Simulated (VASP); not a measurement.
A run of VASP 6.6.1 is set up as follows.

INCAR

```
PREC = Accurate
ENCUT = 600
EDIFF = 1E-7
ISMEAR = 0
SIGMA = 0.1
LREAL = F
LASPH = T
NELM = 200
ALGO = Normal
ISIF = 3
LWAVE = F
LCHARG = F
GGA = PE
IBRION = 2
NSW = 100
EDIFFG = -0.01
GGA_COMPAT = F
NELMIN = 4
LMAXMIX = 6
```

File KPOINTS:

```
regular mesh
0
Gamma
  10 10 8
```

Contents of POSCAR:

```
TbSbO4
1.0
    3.6796556124      0.0000000000      0.0000000000
    0.0000000000      3.6796556124      0.0000000000
    0.0000000000      0.0000000000      5.3781133176
Tb Sb O
1 1 4
Direct
    0.5000000000      0.5000000000      0.5000000000
    0.0000000000      0.0000000000      0.0000000000
    0.5000000000      0.0000000000      0.7707553992
    0.0000000000      0.5000000000      0.2292446008
    0.5000000000      0.0000000000      0.2292446008
    0.0000000000      0.5000000000      0.7707553992
```

Potentials or basis: VASP PAW PBE potentials, release 64 (Tb_3, Sb, O), 4f in core.

The run is started by

```sh
$ cat potpaw_PBE.64/Tb_3/POTCAR potpaw_PBE.64/Sb/POTCAR potpaw_PBE.64/O/POTCAR > POTCAR
$ mpirun -np 1 vasp_std > vasp.out
```

(1) Predict the relaxed volume.

(2) Predict the space group after relaxing (to 0.1 Å).

## Answers

(1) 12.09 Å³/atom.

(2) P4/mmm (No. 123).

Caveat: the run has no spin polarisation.

Run time: the PBE cell relaxation behind this (6 atoms in its input) took 4.3 min of wall time on one MPI rank of Intel Xeon 6975P-C (Granite Rapids). The host was shared with other jobs, which can slow a run.
